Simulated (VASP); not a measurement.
Input of a VASP 6.6.1 run:

Contents of INCAR:

```
PREC     = Accurate       # precision mode
ENCUT    = 600            # plane-wave cutoff, eV
EDIFF    = 1E-6           # SCF threshold, eV
ISMEAR   = 0              # smearing method
SIGMA    = 0.05           # smearing width, eV
LREAL    = False          # projectors in reciprocal space
LASPH    = True           # aspherical terms in the spheres
NELM     = 200            # most SCF steps
ALGO     = Normal         # electronic algorithm
ISIF     = 2              # what is computed and relaxed
LWAVE    = False          # write WAVECAR
LCHARG   = False          # write CHGCAR
ISPIN    = 2              # spin polarisation
MAGMOM   = 4 -4 1 -1 0 0 0 0 # initial moments
LORBIT   = 11             # projections on sites
LMAXMIX  = 4              # l up to which the mixer works
LDAU     = True           # DFT+U
LDAUTYPE = 2            
LDAUL    = 2 2 -1         # shell
LDAUU    = 3.7 4 0        # U, eV
LDAUJ    = 0 0 0        
LDAUPRINT= 1            
GGA      = PE             # functional
NBANDS   = 49             # bands
GGA_COMPAT= False
```

File KPOINTS:

```
regular mesh
0
Gamma
  3 5 3
```

Contents of POSCAR:

```
CrCuO2
1.0
   -4.5558493998     -2.6303208774      0.0000000000
    1.5186164666     -2.6303208774      0.0000000000
    1.5186164666      0.8767736258      5.7494745724
Cr Cu O
2 2 4
Direct
    0.5000000000      0.0000000000      1.5000000000
    1.0000000000      0.5000000000      1.5000000000
    0.0000000000      0.0000000000      0.0000000000
    0.5000000000      0.5000000000      0.0000000000
    0.1087997125      0.0000000000      0.3263991375
    0.8912002875      0.0000000000      2.6736008625
    0.6087997125      0.5000000000      0.3263991375
    1.3912002875      0.5000000000      2.6736008625
```

Potentials or basis: VASP PAW PBE potentials, release 64 (Cr_pv, Cu, O).

Command:

```console
$ cat potpaw_PBE.64/Cr_pv/POTCAR potpaw_PBE.64/Cu/POTCAR potpaw_PBE.64/O/POTCAR > POTCAR
$ mpirun -np 1 vasp_std > vasp.out
```

Question: What does it give for the pressure?

Answer: 0.3 GPa.

Question: What does it give for the largest force?

Answer: 0.568 eV/Å.

Question: Estimate the site moments.

Answer: Cr +2.94, -2.94; Cu +0.01, -0.01; O +0.01, -0.01 (each value once) μB.

Stress tensor (GPa, compression positive):
```
 1.14 -0.40 -0.28
-0.40  1.60 -0.16
-0.28 -0.16 -1.95
```

 The state reached can hang on the start; a lower one may exist.

Run time: the PBE+U single point behind this (8 atoms in its input) took 3.2 min on one MPI rank of Intel Xeon Platinum 8259CL (Skylake/Cascade Lake). The host was shared, so the time is rough.
